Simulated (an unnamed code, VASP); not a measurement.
**B: VASP beside the unnamed code**

Contents of INCAR:

```
PREC = Accurate ; ENCUT = 600
EDIFF = 1E-6 ; ISMEAR = -1
SIGMA = 0.1 ; LREAL = False
LASPH = True ; NELM = 100
ALGO = Normal ; ISIF = 3
LWAVE = False ; LCHARG = False
IBRION = 2 ; NSW = 80
EDIFFG = -0.01
```

The input KPOINTS:

```
Automatic mesh
0
Gamma
  13 13 13
```

The input POSCAR:

```
B
1.0
    0.0000000000      2.0683080914      2.0683080914
    2.0683080914      0.0000000000      2.0683080914
    2.0683080914      2.0683080914      0.0000000000
B
2
Direct
    0.1250000000      0.1250000000      0.1250000000
    0.8750000000      0.8750000000      0.8750000000
```

Input for the unnamed code:

```yaml
crystal:
  lattice:
    - [0.0, 2.0683080914, 2.0683080914]
    - [2.0683080914, 0.0, 2.0683080914]
    - [2.0683080914, 2.0683080914, 0.0]
  atoms:
    - { symbol: B, position: [0.125, 0.125, 0.125] }
    - { symbol: B, position: [0.875, 0.875, 0.875] }
hamiltonian:
  xc: lda
  pseudopotentials:
    kind: paw
    paw:
      B: "pseudopotentials/B.paw"
basis:
  ecutwfc: 420
  fft_grid_basis: typed
kpoints:
  mp_grid: { grid: [13, 13, 13], shift: [0, 0, 0] }
magnetization:
  spin_polarized: false
scf:
  occupations: { method: fermi_dirac, width: 0.1 }
relax:
  max_steps: 60
  f_tol: 0.01
  cell: {}
```

Alike in both runs: task relaxation of cell and atoms; functional LDA; k mesh 13 × 13 × 13; occupations fermi-dirac, width 0.1 eV; no spin polarisation.

|  | VASP | unnamed code |
| --- | --- | --- |
| version | VASP 6.6.1 | unnamed code |
| potentials or method | VASP PAW LDA potentials, release 64 (B), cutoff 600 eV | plane waves (420 eV) with PAW, scalar-relativistic |
| valence electrons in the cell | 6 | 6 |

|  | VASP | unnamed code | unnamed code less VASP |
| --- | --- | --- | --- |
| relaxed volume (Å³/atom) | 8.03 | 8.02 | -0.008 |
| relaxed cell length with the largest relative difference (Å) | 2.831 | 2.830 | -0.0009 |

LDA's correlation is that of Perdew and Zunger in VASP and of Perdew and Wang (1992) in the unnamed code.
